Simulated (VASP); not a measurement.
Crystal: DyAgH2.

```
Dy Ag H
1.0
     3.87161    0.00000    0.00000
     0.00000    3.87161    0.00000
     0.00000    0.00000    3.61222
Dy Ag H
1 1 2
Direct
  0.50000 0.50000 0.00000
  0.00000 0.00000 0.00000
  0.00000 0.50000 0.50000
  0.50000 0.00000 0.50000
```

The cell was generated, and may not be a known phase.

| Property | Result |
| --- | --- |
| Program | VASP 6.6.1 |
| Task | relaxation of cell and atoms |
| Functional | PBE |
| Potentials or basis | VASP PAW PBE potentials, release 64 (Dy_3, Ag, H), 4f in core |
| Cutoff | 500 eV |
| k mesh | 5 × 5 × 5 |
| Occupations | gaussian, width 0.2 eV |
| Spin | no spin polarisation |

At the start: pressure 6.4 GPa; volume 13.54 Å³/atom.

Task: How do energy, volume and symmetry change on relaxing?

Result: Over 7 steps the energy falls by 120.8 meV/atom and the volume is 13.69 Å³/atom (+1.1 %); space group P4/mmm (No. 123, to 0.1 Å) before and after.

The path:
```tsv
step	energy change (eV)	largest force (eV/Å)	pressure (GPa)	volume (Å³)
1	0.0000	0.0000	6.41	54.14
2	-0.3663	0.0000	-2.17	58.33
3	-0.3833	0.0000	-3.91	59.54
4	-0.4620	0.0000	-2.28	57.05
5	-0.4804	0.0000	-1.03	55.58
6	-0.4810	0.0000	-0.75	55.26
7	-0.4833	0.0000	0.01	54.74
```

Final structure:
```
Dy Ag H
1.0
     4.12477    0.00000    0.00000
     0.00000    4.12477    0.00000
     0.00000    0.00000    3.21760
Dy Ag H
1 1 2
Direct
  0.50000 0.50000 0.00000
  0.00000 0.00000 0.00000
  0.00000 0.50000 0.50000
  0.50000 0.00000 0.50000
```

Time and hardware: the PBE cell relaxation behind this (4 atoms in its input) took 2.2 min of wall time on one MPI rank of Intel Xeon 8259CL. The command was `mpirun -np 1 vasp_std > vasp.out`. The host was shared with other jobs, which can slow a run.
